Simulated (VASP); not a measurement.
## MgS: single point with r2SCAN

The system is MgS.

```
Mg S
1.0
    -0.08324    2.81955    2.81955
     2.81955   -0.08324    2.81955
     2.81955    2.81955   -0.08324
Mg S
1 1
Direct
  0.99731 0.99731 0.99731
  0.25269 0.25269 0.25269
```

This cell differs from its parent crystal: epitaxial 111 strain +2.5%.

```
Program                : VASP 6.6.1
Task                   : single point
Functional             : r2SCAN
Potentials or basis    : VASP PAW PBE potentials, release 64 (Mg, S)
Cutoff                 : 520 eV
k mesh                 : 8 × 8 × 8
Occupations            : gaussian, width 0.01 eV
Spin                   : no spin polarisation
Dipole correction      : no
Further INCAR settings : ALGO = Normal; EDIFF = 1e-07; NBANDS = 11
```

| Item | Value |
| --- | --- |
| Pressure | -2.1 GPa |
| Largest force | 0.003 eV/Å |
| Band gap on the k mesh | 3.78 eV |

Forces on the atoms (eV/Å):
```
Mg   0.002  0.002  0.002
S   -0.002 -0.002 -0.002
```

Stress tensor (GPa, compression positive):
```
-2.08  0.91  0.91
 0.91 -2.08  0.91
 0.91  0.91 -2.08
```

Levels at points of the mesh, in eV from the valence-band top:
| k point | band 2 | band 3 | band 4 | band 5 | band 6 | band 7 |
| --- | --- | --- | --- | --- | --- | --- |
| (0.00, 0.00, 0.00) | -0.23 | -0.23 | 0.00 | 3.78 | 8.16 | 8.16 |
| (0.50, 0.00, 0.00) | -3.23 | -0.49 | -0.36 | 5.57 | 7.93 | 8.24 |
| (0.50, 0.50, 0.00) | -2.89 | -1.29 | -1.04 | 4.16 | 6.07 | 11.57 |
| (0.50, 0.50, 0.50) | -3.13 | -0.61 | -0.61 | 5.32 | 7.76 | 7.76 |

It took 4.3 min on 1 thread of Intel Xeon 8259CL (shared host), peak memory 0.19 GiB.

Caveat: the cell differs from its parent crystal (epitaxial 111 strain +2.5%); the structure was generated, so it needn't be the stable form of MgS; the PAW data sets were made with another functional, which shifts forces and pressure a little. A k mesh can miss the band edges.
